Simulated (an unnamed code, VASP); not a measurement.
## Zr in VASP and in the unnamed code

```
Zr
1.0
    -1.79190    1.81000    1.81000
     1.81000   -1.79190    1.81000
     1.81000    1.81000   -1.79190
Zr
1
Cartesian
  0.0000 0.0000 0.0000
```

Change from the starting cell: equal xy, yz and zx shear strains of +1 %.

Alike in both runs: task single point; functional LDA; k mesh 16 × 16 × 16; occupations fermi-dirac, width 0.03 eV; no spin polarisation.

```csv
,VASP,unnamed code
version,VASP 6.6.1,unnamed code
potentials or method,"VASP PAW LDA potentials, release 64 (Zr_sv), cutoff 520 eV","all-electron LAPW, scalar-relativistic"
```

|  | VASP | unnamed code | unnamed code less VASP |
| --- | --- | --- | --- |
| pressure (GPa) | -9.5 | -9.5 | -0.06 |
| traceless stress, the component that is largest in VASP (GPa) | -0.24 | -0.25 | -0.001 |

LDA's correlation is that of Perdew and Zunger in VASP and of Perdew and Wang (1992) in the unnamed code. The unnamed code ran all-electron here, and VASP with PAW potentials.

Run times:

|  | VASP | unnamed code |
| --- | --- | --- |
| wall time | not given | 33 s |
| run on | 1 core | 1 thread |
| processor | Intel Xeon 8259CL | Arm Neoverse V2 |
| launch command | `mpirun -np 1 vasp_std > vasp.out` | `dft run input.yaml --threads 1 --pin off --max-ram 3072MiB --backend cpu --events-out ev --progress --plain --runs-dir out` |

Each time is that of a single run on a shared host, so it is rough. A time includes anything else that the run computed. The unnamed code was a development build. These times show the scale of the cost.
